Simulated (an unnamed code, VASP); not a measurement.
## One calculation of Be2TeI, two programs

```
CELL_PARAMETERS angstrom
-1.98807 3.44341 -0.01017
0.03471 0.00090 7.47439
5.95943 3.44020 0.04888
ATOMIC_POSITIONS crystal
Be 0.00213 0.03897 0.33187
Be 0.50206 0.03899 0.83184
Be 0.99810 0.75453 0.33434
Be 0.49817 0.75455 0.83439
Te 0.50273 0.10364 0.49765
Te 0.00265 0.10360 0.99764
I 0.49707 0.60284 0.16946
I 0.99709 0.60288 0.66947
```

Change from the starting cell: cell x2, atoms moved at random (sigma 0.1 Å) and cell strained at random (1.5 %), then relaxed without symmetry.

Alike in both runs: functional PBE; k mesh 6 × 4 × 4; occupations gaussian, width 0.2 eV; no spin polarisation.

The unnamed code relaxed the structure, and its values are those at the end. VASP's run is a single point on that final structure, the one shown.

|  | VASP | unnamed code |
| --- | --- | --- |
| version | VASP 6.6.1 | unnamed code |
| potentials or method | VASP PAW PBE potentials, release 64 (Be, Te, I), cutoff 520 eV | scalar-relativistic, plane waves, PAW |
| valence electrons in the cell | 34 | 74 |

The unnamed code gave:

* gap on the k mesh at the Fermi level (eV): none
* pressure (GPa): 0.1
* rms of the force components (eV/Å): 0.006

Problem. What did VASP give for the same quantities?

Solution. gap on the k mesh at the Fermi level (eV): none; pressure (GPa): 0.2; rms of the force components (eV/Å): 0.005.

A gap of «none» marks a metal or a gap that the smearing closes. VASP's potentials hold 34 valence electrons a cell and the unnamed code's 74, so a difference there can come from the potentials and not from the codes.

Neither program's run includes spin-orbit coupling.

Cost of the runs:

- unnamed code: 245 s of wall time on 1 thread of an AMD EPYC 9R45 (Zen 5), started by `dft run input.yaml --threads 1 --pin off --max-ram 2048MiB --backend cpu --events-out ev --progress --plain --runs-dir out`.

Each run was timed once on a shared host, so it is rough. The unnamed code's time covers its whole relaxation, of 12 steps. The unnamed code was a development build. These times show the scale of the cost.
